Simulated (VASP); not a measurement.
# YB (P4/mmm) in VASP: single point with PBE

Aim: the single point of YB with PBE.

All numbers are computed with VASP 6.6.1; they aren't measurements. Logs are shortened: lines on timing, memory, paths and dates and some standing lists are left out, and cuts for length are marked.

## (1) The cell of the first run

The structure is tetragonal, space group P4/mmm (No. 123). Conventional cell: a = 2.981 Å, b = 2.981 Å, c = 3.908 Å, α = 90.00°, β = 90.00°, γ = 90.00°. Y (site symmetry 4/mmm) has 8 B at 2.87 Å and 6 Y at 2.98 to 3.91 Å within 4.0 Å. Within 4.0 Å of B (site symmetry 4/mmm) lie 8 Y at 2.87 Å and 6 B at 2.98 to 3.91 Å.

## (2) Single point, PBE

Contents of INCAR:

```
PREC     = Accurate       # precision mode
ENCUT    = 500            # plane-wave cutoff, eV
EDIFF    = 1E-6           # SCF threshold, eV
ISMEAR   = 0              # smearing method
SIGMA    = 0.1            # smearing width, eV
LREAL    = False          # projectors in reciprocal space
LASPH    = True           # aspherical terms in the spheres
NELM     = 120            # most SCF steps
ALGO     = Normal         # electronic algorithm
ISIF     = 2              # what is computed and relaxed
LWAVE    = False          # write WAVECAR
LCHARG   = False          # write CHGCAR
GGA      = PE             # functional
NBANDS   = 14             # bands
GGA_COMPAT= False
```

Contents of KPOINTS:

```
Automatic mesh
0
Gamma
  6 6 6
```

Contents of POSCAR:

```
YB
1.0
    2.9814269584      0.0000000000      0.0000000000
    0.0000000000      2.9814269584      0.0000000000
    0.0000000000      0.0000000000      3.9077989062
Y B
1 1
Direct
    0.5000000000      0.5000000000      0.5000000000
    0.0000000000      0.0000000000      0.0000000000
```

Potentials or basis: VASP PAW PBE potentials, release 64 (Y_sv, B).

The run is started by

```
$ cat potpaw_PBE.64/Y_sv/POTCAR potpaw_PBE.64/B/POTCAR > POTCAR
$ mpirun -np 1 vasp_std > vasp.out
```

OUTCAR:

```text
PREC = Accurate
   ENCUT = 500
   EDIFF = 1E-6
   ISMEAR = 0
   LREAL = False
   LASPH = True
   NELM = 120
   ISIF = 2
   GGA = PE

 ion  position               nearest neighbor table
   1  0.500  0.500  0.500-   2 2.87   2 2.87   2 2.87   2 2.87   2 2.87   2 2.87   2 2.87   2 2.87

   2  0.000  0.000  0.000-   1 2.87   1 2.87   1 2.87   1 2.87   1 2.87   1 2.87   1 2.87   1 2.87

  LATTYP: Found a simple tetragonal cell.
 ALAT       =     2.9814269584
 C/A-ratio  =     1.3107142857

  Lattice vectors:

 A1 = (   2.9814269584,   0.0000000000,   0.0000000000)
 A2 = (   0.0000000000,   2.9814269584,   0.0000000000)
 A3 = (   0.0000000000,   0.0000000000,   3.9077989062)

Analysis of symmetry for initial positions (statically):
=====================================================================
 Subroutine PRICEL returns:
 Original cell was already a primitive cell.

 Routine SETGRP: Setting up the symmetry group for a
 simple tetragonal supercell.

 Subroutine GETGRP returns: Found 16 space group operations
 (whereof 16 operations were pure point group operations)
 out of a pool of 16 trial point group operations.

The static configuration has the point symmetry D_4h.

Analysis of symmetry for dynamics (positions and initial velocities):
=====================================================================
 Subroutine PRICEL returns:
 Original cell was already a primitive cell.

 Routine SETGRP: Setting up the symmetry group for a
 simple tetragonal supercell.

 Subroutine GETGRP returns: Found 16 space group operations
 (whereof 16 operations were pure point group operations)
 out of a pool of 16 trial point group operations.

The dynamic configuration has the point symmetry D_4h.

 Subroutine INISYM returns: Found 16 space group operations
 (whereof 16 operations are pure point group operations),
 and found     1 'primitive' translations

----------------------------------------------------------------------------------------

                                     Primitive cell

  volume of cell :      34.7361

  direct lattice vectors                    reciprocal lattice vectors
     2.981426958  0.000000000  0.000000000     0.335409860  0.000000000  0.000000000
     0.000000000  2.981426958  0.000000000     0.000000000  0.335409860  0.000000000
     0.000000000  0.000000000  3.907798906     0.000000000  0.000000000  0.255898531

  length of vectors
[... 87 lines left out ...]
   NFREE  =      0    steps in history (QN), initial steepest desc. (CG)
   ISIF   =      2    stress and relaxation
   ISYM   =      2    0-nonsym 1-usesym 2-fastsym
   POTIM  = 0.5000    time-step for ionic-motion
   TEBEG  =    0.0;   TEEND  =   0.0 temperature during run
   PSTRESS=    0.0 pullay stress
   NELECT =      14.0000    total number of electrons
   NUPDOWN=      -1.0000    fix difference up-down
   EMIN   =  10.00;   EMAX   =-10.00  energy-range for DOS
   EFERMI =   0.00;   METHOD = LEGACY
   ISMEAR =     0;   SIGMA  =   0.10  broadening in eV -4-tet -1-fermi 0-gaus
   EFERMI_NEDOS =   21; number of points for ismear=-14 and -15
   IALGO  =     38    algorithm
   IMIX   =      4    mixing-type and parameters
     AMIX     =   0.40;   BMIX     =  1.00
     AMIX_MAG =   1.60;   BMIX_MAG =  1.00
  volume/ion in A,a.u.               =      17.37       117.21
  Fermi-wavevector in a.u.,A,eV,Ry     =   1.209272  2.285193 19.896326  1.462339
  Thomas-Fermi vector in A             =   2.344854
   LORBIT       =      0    0 simple, 1 ext, 2 COOP (PROOUT), +10 PAW based schemes
   GGA     = PE    functional components
   LHFCALC =     F    Hartree Fock is set to
   AEXX    =    0.0000 exact exchange contribution
   IVDW    =     0    specifies the selected vdW correction
   LEPSILON=     F    determine dielectric tensor
   LRPA    =     F    only Hartree local field effects (RPA)
 non-spin polarized calculation
 Gauss-broadening in eV      SIGMA  =   0.10
  energy-cutoff  :      500.00
  volume of cell :       34.74
 maximum number of plane-waves:       894
 NGX is ok and might be reduce to    24

 number of electron      14.0000000 magnetization

 Free energy of the ion-electron system (eV)
  ---------------------------------------------------
  ext. energy  EPLUGINS =         0.00000000
  ---------------------------------------------------
  free energy    TOTEN  =       -12.24181852 eV

  energy without entropy =      -12.23656139  energy(sigma->0) =      -12.23918996

 E-fermi :   4.2059     XC(G=0): -10.6519

 val. band max:        4.1173490031   @ k =   0.3333   0.3333   0.1667
 cond. band min:       4.2390448847   @ k =   0.1667   0.0000   0.3333
 fundamental gap:      0.1216958816
 Fermi energy:         4.2059028283

 k-point     1 :       0.0000    0.0000    0.0000
  band No.  band energies     occupation
      1     -38.2024      2.00000
      2     -18.0633      2.00000
      3     -17.5338      2.00000
      4     -17.5338      2.00000
      5      -4.1983      2.00000
      6       3.2378      2.00000
      7       3.6188      2.00000
      8       4.5113      0.00002
      9       7.9250      0.00000
     10       7.9250      0.00000
     11       9.5637      0.00000
     12       9.5637      0.00000
     13      11.2437      0.00000
     14      12.3861      0.00000
[... 377 lines left out ...]
      1     -38.0121      2.00000
      2     -19.0058      2.00000
      3     -17.9706      2.00000
      4     -17.3825      2.00000
      5      -1.7870      2.00000
      6       1.6852      2.00000
      7       3.4392      2.00000
      8       4.5176      0.00001
      9       7.2798      0.00000
     10       9.6337      0.00000
     11       9.6609      0.00000
     12       9.7562      0.00000
     13       9.9891      0.00000
     14      14.3958      0.00000

 [... further k-points ...]
[... 5 lines left out ...]
  --------------------------------------------------------------------------------------
  -------------------------------------------------------------------------------------
  Total        0.4767887      0.4767887     -3.8521135      0.0000000     -0.0000000      0.0000000
  in kB       21.9915555     21.9915555   -177.6761387      0.0000000     -0.0000000      0.0000000
  external PRESSURE =     -44.5643426 kB  Pullay stress =       0.0000000 kB

 VOLUME and BASIS-vectors are now :
 -----------------------------------------------------------------------------
  energy-cutoff  :      500.00
  volume of cell :       34.74
      direct lattice vectors                 reciprocal lattice vectors
     2.981426958  0.000000000  0.000000000     0.335409860  0.000000000  0.000000000
     0.000000000  2.981426958  0.000000000     0.000000000  0.335409860  0.000000000
     0.000000000  0.000000000  3.907798906     0.000000000  0.000000000  0.255898531

 POSITION                                       TOTAL-FORCE (eV/Angst)
 -----------------------------------------------------------------------------------
      1.49071      1.49071      1.95390         0.000000      0.000000      0.000000
      0.00000      0.00000      0.00000         0.000000      0.000000      0.000000
 -----------------------------------------------------------------------------------
    total drift:                                0.000000      0.000000     -0.000000

  FREE ENERGIE OF THE ION-ELECTRON SYSTEM (eV)
  ---------------------------------------------------
  free  energy   TOTEN  =       -12.2418185205 eV

  energy  without entropy=      -12.2365613943  energy(sigma->0) =      -12.23918996
```

stdout:

```text
POSCAR found type information on POSCAR Y B
 POSCAR found :  2 types and       2 ions
 scaLAPACK will be used
 LDA part: xc-table for (Slater+PW92), standard interpolation
 POSCAR, INCAR and KPOINTS ok, starting setup
 FFT: planning ... GRIDC
 FFT: planning ... GRID_SOFT
 FFT: planning ... GRID
 WAVECAR not read
 entering main loop
```

Run time: 11 s. Hardware: 1 thread of Intel Xeon 8481C, shared host; peak memory 0.17 GiB.

What came out:

| Item | Value |
| --- | --- |
| Free energy | -12.2418 eV |
| Pressure | -4.5 GPa |
| Band gap on the k mesh | zero (bands 7 and 8 overlap by 3.03 eV) |

Levels at points of the mesh, in eV from the Fermi level:
```tsv
k point	band 5	band 6	band 7	band 8	band 9	band 10
(0.00, 0.00, 0.00)	-8.40	-0.97	-0.59	0.31	3.72	3.72
(0.50, 0.00, 0.00)	-5.18	-3.80	-1.72	0.57	2.30	6.08
(0.50, 0.50, 0.00)	-5.11	-0.76	-0.76	1.62	1.62	1.68
(0.00, 0.00, 0.50)	-6.64	-4.26	-0.34	2.07	2.07	2.93
(0.50, 0.00, 0.50)	-6.20	-1.82	-0.50	-0.09	3.66	4.61
(0.50, 0.50, 0.50)	-3.42	-2.89	-2.78	-2.78	6.10	6.56
```

Caveat: the stress differs along the axes, from -18 to 2 GPa.

The gap in the log of VASP goes by the Fermi energy; the results here count the filled bands.